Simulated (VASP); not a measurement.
# CdCl (I4_1md) in VASP: relaxation of cell and atoms with PBE

Aim: the relaxation of cell and atoms of CdCl with PBE.

Program: VASP 6.6.1. These are calculated values, not measurements. Logs are shortened: lines on timing, memory, paths and dates and some standing lists are left out, and cuts for length are marked.

### Step 1. The cell of the first run

The structure is tetragonal, space group I4_1md (No. 109). Conventional cell: a = 6.123 Å, b = 6.123 Å, c = 5.673 Å, α = 90.00°, β = 90.00°, γ = 90.00°. Within 3.6 Å of Cd (site symmetry 2mm) lie 6 Cl at 2.76 to 3.41 Å and 4 Cd at 3.37 Å. Cl (site symmetry 2mm) has 6 Cd at 2.76 to 3.41 Å and 4 Cl at 3.37 Å within 3.6 Å.

The cell was generated, and may not be a known phase.

### Step 2. Relaxation of cell and atoms, PBE

Input file INCAR:

```
ALGO     = Normal         # electronic algorithm
EDIFF    = 1E-7           # SCF threshold, eV
EDIFFG   = -0.04          # ionic threshold
ENCUT    = 500            # plane-wave cutoff, eV
GGA      = PE             # functional
GGA_COMPAT= F            
IBRION   = 2              # ionic algorithm
ISIF     = 3              # what is computed and relaxed
ISMEAR   = 0              # smearing method
LASPH    = T              # aspherical terms in the spheres
LCHARG   = F              # write CHGCAR
LREAL    = F              # projectors in reciprocal space
LWAVE    = F              # write WAVECAR
NELM     = 120            # most SCF steps
NELMIN   = 4            
NSW      = 90             # ionic steps
PREC     = Accurate       # precision mode
SIGMA    = 0.1            # smearing width, eV
```

Input file KPOINTS:

```
k-points
0
Gamma
  4 4 4
```

Input file POSCAR:

```
CdCl
1.0
   -3.0617374516      3.0617374516      2.8363506182
    3.0617374516     -3.0617374516      2.8363506182
    3.0617374516      3.0617374516     -2.8363506182
Cd Cl
2 2
Direct
    0.2368406489      0.2368406489      0.0000000000
    0.9868406489      0.4868406489      0.5000000000
    0.5000000000      0.0000000000      0.5000000000
    0.7500000000      0.7500000000      0.0000000000
```

Potentials or basis: VASP PAW PBE potentials, release 64 (Cd, Cl).

Run with:

```console
> cat potpaw_PBE.64/Cd/POTCAR potpaw_PBE.64/Cl/POTCAR > POTCAR
> mpirun -np 1 vasp_std > vasp.out
```

OUTCAR:

```text
EDIFF = 1E-7
   EDIFFG = -0.04
   ENCUT = 500
   GGA = PE
   IBRION = 2
   ISIF = 3
   ISMEAR = 0
   LASPH = T
   LREAL = F
   NELM = 120
   NELMIN = 4
   NSW = 90
   PREC = Accurate

 ion  position               nearest neighbor table
   1  0.237  0.237  0.000-   4 2.76   4 2.91   2 3.37   2 3.37   2 3.37   2 3.37
   2  0.987  0.487  0.500-   3 2.76   3 2.91   1 3.37   1 3.37   1 3.37   1 3.37
   3  0.500  0.000  0.500-   2 2.76   2 2.91
   4  0.750  0.750  0.000-   1 2.76   1 2.91

  LATTYP: Found a body centered tetragonal cell.
 ALAT       =     6.1234749032
 C/A-ratio  =     0.9263859697

  Lattice vectors:

 A1 = (  -3.0617374516,   3.0617374516,   2.8363506182)
 A2 = (   3.0617374516,  -3.0617374516,   2.8363506182)
 A3 = (   3.0617374516,   3.0617374516,  -2.8363506182)

Analysis of symmetry for initial positions (statically):
=====================================================================
 Subroutine PRICEL returns:
 Original cell was already a primitive cell.

 Routine SETGRP: Setting up the symmetry group for a
 body centered tetragonal supercell.

 Subroutine GETGRP returns: Found  8 space group operations
 (whereof  4 operations were pure point group operations)
 out of a pool of 16 trial point group operations.

The static configuration has the point symmetry C_2v.
 The point group associated with its full space group is C_4v.

Analysis of symmetry for dynamics (positions and initial velocities):
=====================================================================
 Subroutine PRICEL returns:
 Original cell was already a primitive cell.

 Routine SETGRP: Setting up the symmetry group for a
 body centered tetragonal supercell.

 Subroutine GETGRP returns: Found  8 space group operations
 (whereof  4 operations were pure point group operations)
 out of a pool of 16 trial point group operations.

The dynamic configuration has the point symmetry C_2v.
 The point group associated with its full space group is C_4v.

 Subroutine INISYM returns: Found  8 space group operations
 (whereof  4 operations are pure point group operations),
 and found     1 'primitive' translations

----------------------------------------------------------------------------------------

                                     Primitive cell

  volume of cell :     106.3545

  direct lattice vectors                    reciprocal lattice vectors
    -3.061737452  3.061737452  2.836350618     0.000000000  0.163305969  0.176282860
     3.061737452 -3.061737452  2.836350618     0.163305969  0.000000000  0.176282860
     3.061737452  3.061737452 -2.836350618     0.163305969  0.163305969  0.000000000

  length of vectors
     5.176230025  5.176230025  5.176230025     0.240300824  0.240300824  0.230949516

  position of ions in fractional coordinates (direct lattice)
     0.236840649  0.236840649  0.000000000
     0.986840649  0.486840649  0.500000000
     0.500000000  0.000000000  0.500000000
     0.750000000  0.750000000  0.000000000

  ion indices of the primitive-cell ions
   primitive index   ion index
                 1           1
                 2           2
                 3           3
                 4           4

----------------------------------------------------------------------------------------

 KPOINTS: k-points

Automatic generation of k-mesh.
 Grid dimensions read from file:
 generate k-points for:    4    4    4

 Generating k-lattice:

  Cartesian coordinates                     Fractional coordinates (reciprocal lattice)
     0.000000000  0.040826492  0.044070715     0.250000000 -0.000000000  0.000000000
     0.040826492  0.000000000  0.044070715    -0.000000000  0.250000000  0.000000000
     0.040826492  0.040826492  0.000000000     0.000000000  0.000000000  0.250000000

  Length of vectors
     0.060075206  0.060075206  0.057737379

  Shift w.r.t. Gamma in fractional coordinates (k-lattice)
     0.000000000  0.000000000  0.000000000

 Subroutine IBZKPT returns following result:
 ===========================================

 Found     13 irreducible k-points:

 Following reciprocal coordinates:
            Coordinates               Weight
  0.000000  0.000000  0.000000      1.000000
  0.250000  0.000000  0.000000      8.000000
  0.500000  0.000000  0.000000      4.000000
  0.250000  0.250000  0.000000      8.000000
  0.500000  0.250000  0.000000     16.000000
 -0.250000  0.250000  0.000000      4.000000
  0.500000  0.500000  0.000000      2.000000
  0.250000  0.250000  0.250000      2.000000
 -0.250000  0.250000  0.250000      4.000000
  0.500000  0.500000  0.250000      4.000000
 -0.250000  0.500000  0.250000      8.000000
 -0.250000 -0.250000  0.250000      2.000000
  0.500000  0.500000  0.500000      1.000000
   k-points           NKPTS =     13   k-points in BZ     NKDIM =     13   number of bands    NBANDS=     23
   number of dos      NEDOS =    301   number of ions     NIONS =      4
   total plane-waves  NPLWV =  64000
   dimension x,y,z NGX =    40 NGY =   40 NGZ =   40
   dimension x,y,z NGXF=    80 NGYF=   80 NGZF=   80
   ions per type =               2   2
   NGX,Y,Z   is equivalent  to a cutoff of  12.85, 12.85, 12.85 a.u.
   NGXF,Y,Z  is equivalent  to a cutoff of  25.69, 25.69, 25.69 a.u.
 SYSTEM =  unknown system
   PREC   = accura    normal or accurate (medium, high low for compatibility)
   ISTART =      0    job   : 0-new  1-cont  2-samecut
   ICHARG =      2    charge: 1-file 2-atom 10-const
   ISPIN  =      1    spin polarized calculation?
   LNONCOLLINEAR =      F non collinear calculations
   LSORBIT =      F    spin-orbit coupling
   LASPH  =      T    aspherical Exc in radial PAW
   ENCUT  =  500.0 eV  36.75 Ry    6.06 a.u.   9.44  9.44  9.44*2*pi/ulx,y,z
   NELM   =    120;   NELMIN=  4; NELMDL= -5     # of ELM steps
   EDIFF  = 0.1E-06   stopping-criterion for ELM
   LREAL  =      F    real-space projection
   EDIFFG = -.4E-01   stopping-criterion for IOM
   NSW    =     90    number of steps for IOM
   IBRION =      2    ionic relax: 0-MD 1-quasi-New 2-CG
   NFREE  =      1    steps in history (QN), initial steepest desc. (CG)
   ISIF   =      3    stress and relaxation
   ISYM   =      2    0-nonsym 1-usesym 2-fastsym
   POTIM  = 0.5000    time-step for ionic-motion
   TEBEG  =    0.0;   TEEND  =   0.0 temperature during run
   PSTRESS=    0.0 pullay stress
   NELECT =      38.0000    total number of electrons
   NUPDOWN=      -1.0000    fix difference up-down
   EMIN   =  10.00;   EMAX   =-10.00  energy-range for DOS
   EFERMI =   0.00;   METHOD = LEGACY
   ISMEAR =     0;   SIGMA  =   0.10  broadening in eV -4-tet -1-fermi 0-gaus
   EFERMI_NEDOS =   21; number of points for ismear=-14 and -15
   IALGO  =     38    algorithm
   IMIX   =      4    mixing-type and parameters
     AMIX     =   0.40;   BMIX     =  1.00
     AMIX_MAG =   1.60;   BMIX_MAG =  1.00
  volume/ion in A,a.u.               =      26.59       179.43
  Fermi-wavevector in a.u.,A,eV,Ry     =   1.161674  2.195245 18.360864  1.349485
  Thomas-Fermi vector in A             =   2.298243
   LORBIT       =      0    0 simple, 1 ext, 2 COOP (PROOUT), +10 PAW based schemes
   GGA     = PE    functional components
   LHFCALC =     F    Hartree Fock is set to
   AEXX    =    0.0000 exact exchange contribution
   IVDW    =     0    specifies the selected vdW correction
   LEPSILON=     F    determine dielectric tensor
   LRPA    =     F    only Hartree local field effects (RPA)
 conjugate gradient relaxation of ions
 non-spin polarized calculation
 Gauss-broadening in eV      SIGMA  =   0.10
  energy-cutoff  :      500.00
  volume of cell :      106.35
 maximum number of plane-waves:      2747
 NGX is ok and might be reduce to    40

--------------------------------------- Ionic step        1  -------------------------------------------

 number of electron      37.9999987 magnetization

 Free energy of the ion-electron system (eV)
  ---------------------------------------------------
  ext. energy  EPLUGINS =         0.00000000
  ---------------------------------------------------
  free energy    TOTEN  =        -6.37590590 eV

  energy without entropy =       -6.35676228  energy(sigma->0) =       -6.36633409

------------------------ aborting loop because EDIFF is reached ----------------------------------------

  FORCE on cell =-STRESS in cart. coord.  units (eV):
  Direction    XX          YY          ZZ          XY          YZ          ZX
  --------------------------------------------------------------------------------------
  -------------------------------------------------------------------------------------
  Total        0.6693589      0.6693589     -2.7614486      0.0000000      0.0000000      0.0000000
  in kB       10.0835590     10.0835590    -41.5998486      0.0000000      0.0000000      0.0000000
  external PRESSURE =      -7.1442435 kB  Pullay stress =       0.0000000 kB

 VOLUME and BASIS-vectors are now :
 -----------------------------------------------------------------------------
  energy-cutoff  :      500.00
  volume of cell :      106.35
      direct lattice vectors                 reciprocal lattice vectors
    -3.061737452  3.061737452  2.836350618     0.000000000  0.163305969  0.176282860
     3.061737452 -3.061737452  2.836350618     0.163305969  0.000000000  0.176282860
     3.061737452  3.061737452 -2.836350618     0.163305969  0.163305969  0.000000000
[... 229 lines left out ...]
 POSITION                                       TOTAL-FORCE (eV/Angst)
 -----------------------------------------------------------------------------------
      0.00000      0.00000      1.30104         0.000000      0.000000     -0.043136
     -0.00000      3.31471      2.63101        -0.000000     -0.000000     -0.043136
      3.31471      0.00000      2.61885        -0.000000     -0.000000      0.043136
      0.00000      0.00000      3.94882        -0.000000     -0.000000      0.043136
 -----------------------------------------------------------------------------------
    total drift:                               -0.000000     -0.000000     -0.000347

  FREE ENERGIE OF THE ION-ELECTRON SYSTEM (eV)
  ---------------------------------------------------
  free  energy   TOTEN  =        -6.5568424169 eV

  energy  without entropy=       -6.5507570089  energy(sigma->0) =       -6.55379971

--------------------------------------- Ionic step        8  -------------------------------------------

 number of electron      38.0000017 magnetization

 Free energy of the ion-electron system (eV)
  ---------------------------------------------------
  ext. energy  EPLUGINS =         0.00000000
  ---------------------------------------------------
  free energy    TOTEN  =        -6.55778767 eV

  energy without entropy =       -6.55196514  energy(sigma->0) =       -6.55487641

 E-fermi :   1.2591     XC(G=0):  -8.5258

 val. band max:        1.1374755166   @ k =  -0.2500   0.2500   0.0000
 cond. band min:       1.3491346582   @ k =  -0.2500   0.5000   0.2500
 fundamental gap:      0.2116591416
 Fermi energy:         1.2591488711

 k-point     1 :       0.0000    0.0000    0.0000
  band No.  band energies     occupation
      1     -14.4156      2.00000
      2     -13.9477      2.00000
      3      -7.4481      2.00000
      4      -7.3728      2.00000
      5      -7.2588      2.00000
      6      -7.2588      2.00000
[... 15 lines left out ...]
     22       4.3768      0.00000
     23       6.1352      0.00000
[... 332 lines left out ...]
 POSITION                                       TOTAL-FORCE (eV/Angst)
 -----------------------------------------------------------------------------------
      0.00000      0.00000      1.29670        -0.000000     -0.000000     -0.021024
      0.00000      3.32257      2.62544        -0.000000     -0.000000     -0.021024
      3.32257     -0.00000      2.61958         0.000000     -0.000000      0.021024
      3.32257      3.32257      1.29084        -0.000000      0.000000      0.021024
 -----------------------------------------------------------------------------------
    total drift:                               -0.000000     -0.000000      0.000090

  FREE ENERGIE OF THE ION-ELECTRON SYSTEM (eV)
  ---------------------------------------------------
  free  energy   TOTEN  =        -6.5577876680 eV

  energy  without entropy=       -6.5519651443  energy(sigma->0) =       -6.55487641

 reached required accuracy - stopping structural energy minimisation
```

Wall time 3 min (1 thread of Intel Xeon (Emerald Rapids), shared host); peak memory 0.25 GiB.

What came out:

```
Free energy                           : -6.5578 eV
Relaxed volume                        : 29.34 Å³/atom
Relaxed cell                          : a = 5.398 Å, b = 5.398 Å, c = 5.398 Å, α = 104.02°, β = 104.02°, γ = 121.02°
Space group after relaxing (to 0.1 Å) : I4_1/amd (No. 141)
Energy gained by relaxing             : 45.5 meV/atom
Ionic steps                           : 8
Pressure after relaxing               : 0.0 GPa
Largest force after relaxing          : 0.021 eV/Å
Band gap on the k mesh                : zero (bands 19 and 20 overlap by 1.97 eV)
```

Forces on the atoms (eV/Å):
```
Cd   0.000  0.000 -0.021
Cd   0.000  0.000 -0.021
Cl   0.000  0.000  0.021
Cl   0.000  0.000  0.021
```

The path:
| step | energy change (eV) | largest force (eV/Å) | pressure (GPa) | volume (Å³) |
| --- | --- | --- | --- | --- |
| 1 | 0.0000 | 0.0722 | -0.71 | 106.35 |
| 2 | -0.0772 | 0.1481 | 0.69 | 104.48 |
| 3 | -0.0886 | 0.1882 | 1.53 | 103.56 |
| 4 | -0.1322 | 0.1281 | 1.17 | 106.84 |
| 5 | -0.1726 | 0.0637 | 0.87 | 114.47 |
| 6 | -0.1732 | 0.0276 | -0.68 | 119.34 |
| 7 | -0.1809 | 0.0431 | 0.04 | 116.90 |
| 8 | -0.1819 | 0.0210 | 0.03 | 117.35 |

Final structure:
```
CELL_PARAMETERS angstrom
-3.32257 3.32257 2.65748
3.32257 -3.32257 2.65748
3.32257 3.32257 -2.65748
ATOMIC_POSITIONS crystal
Cd 0.24397 0.24397 0.00000
Cd 0.99397 0.49397 0.50000
Cl 0.49287 0.99287 0.50000
Cl 0.74287 0.74287 0.00000
```

Caveat: the k points lie up to 0.38 Å⁻¹ apart in the final cell, too coarse for converged energies and pressures of a metal.

The gap in the log of VASP goes by the Fermi energy; the results here count the filled bands.